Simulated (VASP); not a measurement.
# PbF2 (Pnma) in VASP: electric field gradients with PBE

Aim: the electric field gradients of PbF2 with PBE.

Everything below comes from runs of VASP 6.6.1. Logs are shortened: lines on timing, memory, paths and dates and some standing lists are left out, and cuts for length are marked.

**1. The cell of the first run**

Symmetry: Pnma, No. 62, orthorhombic system. The conventional cell has a = 6.408 Å, b = 3.880 Å, c = 7.664 Å, α = 90.00°, β = 90.00°, γ = 90.00°. Within 3.2 Å of Pb (site symmetry m) lie 9 F at 2.43 to 3.05 Å. F (site symmetry m) has 5 Pb at 2.43 to 3.05 Å and 8 F at 2.96 to 3.24 Å within 3.3 Å. Within 3.3 Å of F (site symmetry m) lie 4 Pb at 2.45 to 2.61 Å and 8 F at 2.83 to 3.24 Å.

**2. Electric field gradients, PBE, non-collinear spin, zero start, spin-orbit coupling**

INCAR reads:

```
PREC     = Accurate       # precision mode
ENCUT    = 520            # plane-wave cutoff, eV
EDIFF    = 1E-8           # SCF threshold, eV
ISMEAR   = -1             # smearing method
SIGMA    = 0.02           # smearing width, eV
LREAL    = False          # projectors in reciprocal space
LASPH    = True           # aspherical terms in the spheres
NELM     = 150            # most SCF steps
ALGO     = Normal         # electronic algorithm
ISIF     = 2              # what is computed and relaxed
LWAVE    = False          # write WAVECAR
LCHARG   = False          # write CHGCAR
LNONCOLLINEAR= True           # non-collinear magnetism
MAGMOM   = 0 0 0 0 0 0 0 0 0 0 0 0 0 0 0 0 0 0 0 0 0 0 0 0 0 0 0 0 0 0 0 0 0 0 0 0 # initial moments
LORBIT   = 11             # projections on sites
LSORBIT  = True           # spin-orbit coupling
GGA_COMPAT= False        
LORBMOM  = True         
GGA      = PE             # functional
LEFG     = True         
NBANDS   = 134            # bands
KPAR     = 4
```

KPOINTS reads:

```
regular mesh
0
Gamma
  4 6 3
```

POSCAR reads:

```
PbF2
1.0
    6.4081039300      0.0000000000      0.0000000000
    0.0000000000      3.8796427700      0.0000000000
    0.0000000000      0.0000000000      7.6637946300
Pb F
4 8
Direct
    0.2550794700      0.2500000000      0.8940555400
    0.7449205300      0.7500000000      0.1059444600
    0.7550794700      0.2500000000      0.6059444600
    0.2449205300      0.7500000000      0.3940555400
    0.4740967600      0.2500000000      0.1534794100
    0.5259032400      0.7500000000      0.8465205900
    0.9740967600      0.2500000000      0.3465205900
    0.0259032400      0.7500000000      0.6534794100
    0.6407953000      0.7500000000      0.4348646200
    0.3592047000      0.2500000000      0.5651353800
    0.1407953000      0.7500000000      0.0651353800
    0.8592047000      0.2500000000      0.9348646200
```

Potentials or basis: VASP PAW PBE potentials, release 64 (Pb_d, F).

On the command line:

```
$ cat potpaw_PBE.64/Pb_d/POTCAR potpaw_PBE.64/F/POTCAR > POTCAR
$ mpirun -np 4 vasp_ncl > vasp.out
```

OUTCAR:

```text
PREC = Accurate
   ENCUT = 520
   EDIFF = 1E-8
   ISMEAR = -1
   LREAL = False
   LASPH = True
   NELM = 150
   ISIF = 2
   LNONCOLLINEAR = True
   LORBIT = 11
   LSORBIT = True
   GGA = PE

 ion  position               nearest neighbor table
   1  0.255  0.250  0.894-   5 2.43  11 2.45  11 2.45  12 2.56  10 2.61   6 2.63   6 2.63   3 3.89
                             3 3.89   2 4.03   2 4.03   2 4.13   2 4.13
   2  0.745  0.750  0.106-   6 2.43  12 2.45  12 2.45  11 2.56   9 2.61   5 2.63   5 2.63   4 3.89
                             4 3.89   1 4.03   1 4.03   1 4.13   1 4.13
   3  0.755  0.250  0.606-   7 2.43   9 2.45   9 2.45  10 2.56  12 2.61   8 2.63   8 2.63   1 3.89
                             1 3.89   4 4.03   4 4.03   4 4.13   4 4.13
   4  0.245  0.750  0.394-   8 2.43  10 2.45  10 2.45   9 2.56  11 2.61   7 2.63   7 2.63   2 3.89
                             2 3.89   3 4.03   3 4.03   3 4.13   3 4.13
   5  0.474  0.250  0.153-   1 2.43   2 2.63   2 2.63
   6  0.526  0.750  0.847-   2 2.43   1 2.63   1 2.63
   7  0.974  0.250  0.347-   3 2.43   4 2.63   4 2.63
   8  0.026  0.750  0.653-   4 2.43   3 2.63   3 2.63
   9  0.641  0.750  0.435-   3 2.45   3 2.45   4 2.56   2 2.61
  10  0.359  0.250  0.565-   4 2.45   4 2.45   3 2.56   1 2.61
  11  0.141  0.750  0.065-   1 2.45   1 2.45   2 2.56   4 2.61
  12  0.859  0.250  0.935-   2 2.45   2 2.45   1 2.56   3 2.61

  LATTYP: Found a simple orthorhombic cell.
 ALAT       =     3.8796427700
 B/A-ratio  =     1.6517252515
 C/A-ratio  =     1.9753866746

  Lattice vectors:

 A1 = (   0.0000000000,  -3.8796427700,   0.0000000000)
 A2 = (   6.4081039300,   0.0000000000,   0.0000000000)
 A3 = (   0.0000000000,   0.0000000000,   7.6637946300)

Analysis of symmetry for initial positions (statically):
=====================================================================
 Subroutine PRICEL returns:
 Original cell was already a primitive cell.

 Routine SETGRP: Setting up the symmetry group for a
 simple orthorhombic supercell.

 Subroutine GETGRP returns: Found  8 space group operations
 (whereof  2 operations were pure point group operations)
 out of a pool of  8 trial point group operations.

The static configuration has the point symmetry S_2 .
 The point group associated with its full space group is D_2h.

Analysis of symmetry for dynamics (positions and initial velocities):
=====================================================================
 Subroutine PRICEL returns:
 Original cell was already a primitive cell.

 Routine SETGRP: Setting up the symmetry group for a
 simple orthorhombic supercell.

 Subroutine GETGRP returns: Found  8 space group operations
 (whereof  2 operations were pure point group operations)
 out of a pool of  8 trial point group operations.

The dynamic configuration has the point symmetry S_2 .
 The point group associated with its full space group is D_2h.

Analysis of structural, dynamic, and magnetic symmetry:
=====================================================================
 Subroutine PRICEL returns:
 Original cell was already a primitive cell.

 Routine SETGRP: Setting up the symmetry group for a
 simple orthorhombic supercell.

 Subroutine GETGRP returns: Found  8 space group operations
 (whereof  2 operations were pure point group operations)
 out of a pool of  8 trial point group operations.

The overall configuration has the point symmetry S_2 .
 The point group associated with its full space group is D_2h.

 Subroutine INISYM returns: Found  8 space group operations
 (whereof  2 operations are pure point group operations),
 and found     1 'primitive' translations

----------------------------------------------------------------------------------------

                                     Primitive cell

  volume of cell :     190.5308

  direct lattice vectors                    reciprocal lattice vectors
     6.408103930  0.000000000  0.000000000     0.156052400  0.000000000  0.000000000
     0.000000000  3.879642770  0.000000000     0.000000000  0.257755690  0.000000000
     0.000000000  0.000000000  7.663794630     0.000000000  0.000000000  0.130483664

  length of vectors
     6.408103930  3.879642770  7.663794630     0.156052400  0.257755690  0.130483664

  position of ions in fractional coordinates (direct lattice)
     0.255079470  0.250000000  0.894055540
     0.744920530  0.750000000  0.105944460
     0.755079470  0.250000000  0.605944460
     0.244920530  0.750000000  0.394055540
     0.474096760  0.250000000  0.153479410
     0.525903240  0.750000000  0.846520590
     0.974096760  0.250000000  0.346520590
     0.025903240  0.750000000  0.653479410
     0.640795300  0.750000000  0.434864620
     0.359204700  0.250000000  0.565135380
     0.140795300  0.750000000  0.065135380
     0.859204700  0.250000000  0.934864620

  ion indices of the primitive-cell ions
   primitive index   ion index
[... 3260 lines left out ...]
   4      25.870     7.761   -33.631       0.538
   5     -12.148    -1.425    13.572       0.790
   6     -12.148    -1.425    13.572       0.790
   7     -12.148    -1.425    13.572       0.790
   8     -12.148    -1.425    13.572       0.790
   9      14.631     6.852   -21.483       0.362
  10      14.631     6.852   -21.483       0.362
  11      14.631     6.852   -21.483       0.362
  12      14.631     6.852   -21.483       0.362
----------------------------------------------------------------------

           NMR quadrupolar parameters

 Cq : quadrupolar parameter    Cq=e*Q*V_zz/h
 eta: asymmetry parameters     (V_yy - V_xx)/ V_zz
 Q  : nuclear electric quadrupole moment in mb (millibarn)
----------------------------------------------------------------------
 ion       Cq(MHz)       eta       Q (mb)
----------------------------------------------------------------------
   1      -0.081       0.538       1.000
   2      -0.081       0.538       1.000
   3      -0.081       0.538       1.000
   4      -0.081       0.538       1.000
   5       0.033       0.790       1.000
   6       0.033       0.790       1.000
   7       0.033       0.790       1.000
   8       0.033       0.790       1.000
   9      -0.052       0.362       1.000
  10      -0.052       0.362       1.000
  11      -0.052       0.362       1.000
  12      -0.052       0.362       1.000
----------------------------------------------------------------------

 orbital moment (x)

 # of ion     p       d       tot
 ----------------------------------------
  1         0.000   0.000   0.000
  2         0.000   0.000   0.000
  3         0.000   0.000   0.000
  4         0.000   0.000   0.000
  5        -0.000   0.000  -0.000
  6        -0.000   0.000  -0.000
  7         0.000   0.000   0.000
  8         0.000   0.000   0.000
  9        -0.000   0.000  -0.000
 10        -0.000   0.000  -0.000
 11         0.000   0.000   0.000
 12         0.000   0.000   0.000
 ----------------------------------------
            0.000   0.000   0.000

 orbital moment (y)

 # of ion     p       d       tot
 ----------------------------------------
  1        -0.000   0.000   0.000
  2        -0.000   0.000   0.000
  3         0.000  -0.000  -0.000
  4         0.000  -0.000  -0.000
  5         0.000   0.000   0.000
  6         0.000   0.000   0.000
  7        -0.000   0.000  -0.000
  8        -0.000   0.000  -0.000
  9        -0.000   0.000  -0.000
 10        -0.000   0.000  -0.000
 11         0.000   0.000   0.000
 12         0.000   0.000   0.000
 ----------------------------------------
            0.000   0.000   0.000

 orbital moment (z)

 # of ion     p       d       tot
 ----------------------------------------
  1         0.000   0.000   0.000
  2         0.000   0.000   0.000
  3         0.000   0.000   0.000
  4         0.000   0.000   0.000
  5         0.000   0.000   0.000
  6         0.000   0.000   0.000
  7         0.000   0.000   0.000
  8        -0.000   0.000  -0.000
  9        -0.000   0.000  -0.000
 10         0.000   0.000   0.000
 11         0.000   0.000   0.000
 12         0.000   0.000   0.000
 ----------------------------------------
           -0.000   0.000  -0.000

 Spin-Orbit-Coupling matrix elements

 Ion:    1  E_soc:     -0.5709625
 l=   1
     0.0000000    -0.0302454    -0.0290007
    -0.0302454     0.0000000    -0.0301589
    -0.0290007    -0.0301589     0.0000000
 l=   2
     0.0000000    -0.0130420     0.0000000    -0.0130697    -0.0522602
    -0.0130420     0.0000000    -0.0391742    -0.0130452    -0.0130992
     0.0000000    -0.0391742     0.0000000    -0.0392789     0.0000000
    -0.0130697    -0.0130452    -0.0392789     0.0000000    -0.0131069
    -0.0522602    -0.0130992     0.0000000    -0.0131069     0.0000000
 l=   3
     0.0000000     0.0000000     0.0000000     0.0000000     0.0000000     0.0000000     0.0000000
     0.0000000     0.0000000     0.0000000     0.0000000     0.0000000     0.0000000     0.0000000
     0.0000000     0.0000000     0.0000000     0.0000000     0.0000000     0.0000000     0.0000000
     0.0000000     0.0000000     0.0000000     0.0000000     0.0000000     0.0000000     0.0000000
[... 209 lines left out ...]
 l=   2
     0.0000000     0.0000000     0.0000000     0.0000000     0.0000000
     0.0000000     0.0000000     0.0000000     0.0000000     0.0000000
     0.0000000     0.0000000     0.0000000     0.0000000     0.0000000
     0.0000000     0.0000000     0.0000000     0.0000000     0.0000000
     0.0000000     0.0000000     0.0000000     0.0000000     0.0000000
 l=   3
     0.0000000     0.0000000     0.0000000     0.0000000     0.0000000     0.0000000     0.0000000
     0.0000000     0.0000000     0.0000000     0.0000000     0.0000000     0.0000000     0.0000000
     0.0000000     0.0000000     0.0000000     0.0000000     0.0000000     0.0000000     0.0000000
     0.0000000     0.0000000     0.0000000     0.0000000     0.0000000     0.0000000     0.0000000
     0.0000000     0.0000000     0.0000000     0.0000000     0.0000000     0.0000000     0.0000000
     0.0000000     0.0000000     0.0000000     0.0000000     0.0000000     0.0000000     0.0000000
     0.0000000     0.0000000     0.0000000     0.0000000     0.0000000     0.0000000     0.0000000

 total charge

# of ion       s       p       d       tot
------------------------------------------
    1        1.544   0.314   9.870  11.728
    2        1.544   0.314   9.870  11.728
    3        1.544   0.314   9.870  11.728
    4        1.544   0.314   9.870  11.728
    5        1.741   4.316   0.000   6.057
    6        1.741   4.316   0.000   6.057
    7        1.741   4.316   0.000   6.057
    8        1.741   4.316   0.000   6.057
    9        1.745   4.330   0.000   6.075
   10        1.745   4.330   0.000   6.075
   11        1.745   4.330   0.000   6.075
   12        1.745   4.330   0.000   6.075
--------------------------------------------------
tot         20.118  35.839  39.481  95.439

 magnetization (x)

# of ion       s       p       d       tot
------------------------------------------
    1        0.000   0.000   0.000   0.000
    2        0.000   0.000   0.000   0.000
    3        0.000   0.000   0.000   0.000
    4        0.000   0.000   0.000   0.000
    5        0.000   0.000   0.000   0.000
    6        0.000   0.000   0.000   0.000
    7        0.000   0.000   0.000   0.000
    8        0.000   0.000   0.000   0.000
    9        0.000   0.000   0.000   0.000
   10        0.000   0.000   0.000   0.000
   11        0.000   0.000   0.000   0.000
   12        0.000   0.000   0.000   0.000
--------------------------------------------------
tot          0.000   0.000   0.000   0.000

 magnetization (y)

# of ion       s       p       d       tot
------------------------------------------
    1        0.000  -0.000  -0.000  -0.000
    2        0.000  -0.000  -0.000  -0.000
    3       -0.000   0.000   0.000   0.000
    4       -0.000   0.000   0.000   0.000
    5        0.000   0.000   0.000   0.000
    6        0.000   0.000   0.000   0.000
    7       -0.000  -0.000   0.000  -0.000
    8       -0.000  -0.000   0.000  -0.000
    9        0.000   0.000   0.000   0.000
   10        0.000   0.000   0.000   0.000
   11       -0.000  -0.000   0.000  -0.000
   12       -0.000  -0.000   0.000  -0.000
--------------------------------------------------
tot         -0.000  -0.000   0.000  -0.000

 magnetization (z)

# of ion       s       p       d       tot
------------------------------------------
    1        0.000   0.000   0.000   0.000
    2        0.000   0.000   0.000   0.000
    3        0.000   0.000   0.000   0.000
    4        0.000   0.000   0.000   0.000
    5        0.000   0.000   0.000   0.000
    6        0.000   0.000   0.000   0.000
    7        0.000   0.000   0.000   0.000
    8        0.000   0.000   0.000   0.000
    9        0.000   0.000   0.000   0.000
   10        0.000   0.000   0.000   0.000
   11        0.000   0.000   0.000   0.000
   12        0.000   0.000   0.000   0.000
--------------------------------------------------
tot          0.000   0.000   0.000   0.000
```

It took 11 min on 4 MPI ranks of Intel Xeon Platinum 8488C (Sapphire Rapids), shared host; peak memory 1.2 GiB.

What came out:

| Item | Value |
| --- | --- |
| Free energy | -58.1201 eV |
| Pressure | 3.3 GPa |
| Largest force | 0.053 eV/Å |
| Net moment | 0.00 μB per cell |
| Largest electric field gradient by atom | Pb -33.6; F +13.6, -21.5 (each value once) V/Å² |
| Valence electrons inside the program's atomic spheres | Pb 11.73; F 6.06, 6.08 (each value once) |

Forces in eV/Å, atoms in the order of the input:
```
Pb   0.031  0.000 -0.037
Pb  -0.031  0.000  0.037
Pb   0.031  0.000  0.037
Pb  -0.031  0.000 -0.037
F   -0.008  0.000  0.053
F    0.008  0.000 -0.053
F   -0.008  0.000 -0.053
F    0.008  0.000  0.053
F   -0.003  0.000 -0.034
F    0.003  0.000  0.034
F   -0.003  0.000  0.034
F    0.003  0.000 -0.034
```

Stress tensor (GPa, compression positive):
```
3.35 0.00 0.00
0.00 3.25 0.00
0.00 0.00 3.23
```

Moments on the atoms (μB; x, y, z):
```
Pb  0.00 0.00 0.00
Pb  0.00 0.00 0.00
Pb  0.00 0.00 0.00
Pb  0.00 0.00 0.00
F   0.00 0.00 0.00
F   0.00 0.00 0.00
F   0.00 0.00 0.00
F   0.00 0.00 0.00
F   0.00 0.00 0.00
F   0.00 0.00 0.00
F   0.00 0.00 0.00
F   0.00 0.00 0.00
```

Electric field gradients, principal values (V/Å²):
```
atom   least   middle  greatest (by size)
1 Pb   7.761   25.870             -33.631
2 Pb   7.761   25.870             -33.631
3 Pb   7.761   25.870             -33.631
4 Pb   7.761   25.870             -33.631
 5 F  -1.425  -12.148              13.572
 6 F  -1.425  -12.148              13.572
 7 F  -1.425  -12.148              13.572
 8 F  -1.425  -12.148              13.572
 9 F   6.852   14.631             -21.483
10 F   6.852   14.631             -21.483
11 F   6.852   14.631             -21.483
12 F   6.852   14.631             -21.483
```

Caveat: the cell stands under pressure; without QUAD_EFG the Cq values of the log hold for a quadrupole moment of 1 mb, not for the nuclei.
